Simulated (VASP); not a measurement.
Here is a VASP 6.6.1 calculation.

Contents of INCAR:

```
SYSTEM = TaS2
ALGO = Normal
DIPOL = 0.5 0.5 0.500
EDIFF = 1E-6
ENCUT = 400
GGA = PE
GGA_COMPAT = .FALSE.
IDIPOL = 3
ISIF = 2
ISMEAR = 0
IVDW = 12
LASPH = .TRUE.
LCHARG = .FALSE.
LDIPOL = .TRUE.
LREAL = .FALSE.
LWAVE = .FALSE.
NBANDS = 18
NELM = 120
NELMDL = -8
PREC = Accurate
SIGMA = 0.1
```

Contents of KPOINTS:

```
k-points
0
G
  15 15 1
  0 0 0
```

POSCAR

```
TaS2
1.0
    3.3440000000      0.0000000000      0.0000000000
   -1.6720000000      2.8959889503      0.0000000000
    0.0000000000      0.0000000000     32.0000000000
Ta S
1 2
Direct
    0.0000000000      0.0000000000      0.5000000000
    0.3333333333      0.6666666667      0.5456875000
    0.6666666667      0.3333333333      0.4543125000
```

Potentials or basis: VASP PAW PBE potentials, release 64 (Ta_pv, S).

The run is started by

```bash
$ cat potpaw_PBE.64/Ta_pv/POTCAR potpaw_PBE.64/S/POTCAR > POTCAR
$ mpirun -np 1 vasp_std > vasp.out
```

Task: Predict the largest force.

Result: 1.373 eV/Å.

Task: What does it give for the dispersion energy per atom?

Result: -0.290 eV.

Task: Predict the band gap on the k mesh.

Result: Zero (an odd number of electrons rules out a gap without spin polarisation).

Forces on the atoms (eV/Å):
```
Ta   0.000  0.000  0.000
S    0.000  0.000  1.373
S    0.000  0.000 -1.373
```

Caveat: spin-orbit coupling is left out, which moves the levels of the heavy elements; an odd number of electrons without spin polarisation forces a metal; a magnetic or distorted state may lie lower.

The PBE+D3(BJ) single point behind this (3 atoms in its input) took 2.4 min (wall time) on one MPI rank of Intel Xeon 8481C. The host was shared, so the time is rough.
